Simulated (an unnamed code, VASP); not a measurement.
**Two plane-wave programs on Ta2W**

```xyz
3
Lattice="0.0000 2.3377 6.8871 1.6250 0.0000 6.8871 1.6250 2.3377 0.0000" Properties=species:S:1:pos:R:3 pbc="T T T"
Ta    1.6250    2.3377    2.2504
Ta    1.6250    2.3377   11.5239
W     1.6250    2.3377    6.8871
```

Alike in both runs: task single point; functional LDA; k mesh 18 × 18 × 18; occupations gaussian, width 0.1 eV; no spin polarisation.

```csv
,VASP,unnamed code
version,VASP 6.6.1,unnamed code
potentials or method,"VASP PAW LDA potentials, release 64 (Ta_pv, W_sv)","scalar-relativistic, plane waves, PAW"
plane-wave cutoff (eV),520,420
valence electrons in the cell,36,40
```

|  | VASP | unnamed code | unnamed code less VASP |
| --- | --- | --- | --- |
| gap on the k mesh at the Fermi level (eV) | none | none | - |
| pressure (GPa) | -11.7 | -12.6 | -0.94 |
| traceless stress, the component that is largest in VASP (GPa) | 0.23 | 0.28 | +0.046 |
| rms of the force components (eV/Å) | 0.035 | 0.044 | +0.0085 |

LDA's correlation is that of Perdew and Zunger in VASP and of Perdew and Wang (1992) in the unnamed code. Atom by atom the forces differ by 0.008 eV/Å (rms over components). A gap of «none» marks a metal or a gap that the smearing closes. VASP's potentials hold 36 valence electrons a cell and the unnamed code's 40, so a difference there can come from the potentials and not from the codes.

Spin-orbit coupling is off throughout.

How long it took:

|  | VASP | unnamed code |
| --- | --- | --- |
| wall time | not given | 100 s |
| run on | 1 core | 1 thread |
| processor | Intel Xeon 8259CL | Intel Xeon 6975P-C (Granite Rapids) |
| launch command | `mpirun -np 1 vasp_std > vasp.out` | `dft run input.yaml --threads 1 --pin off --max-ram 3072MiB --backend cpu --events-out ev --progress --plain --runs-dir out` |

Each run was timed once on a host shared with other jobs, which can slow it. A run may also have computed things that aren't shown. The unnamed code was a development build. These times show the scale of the cost.
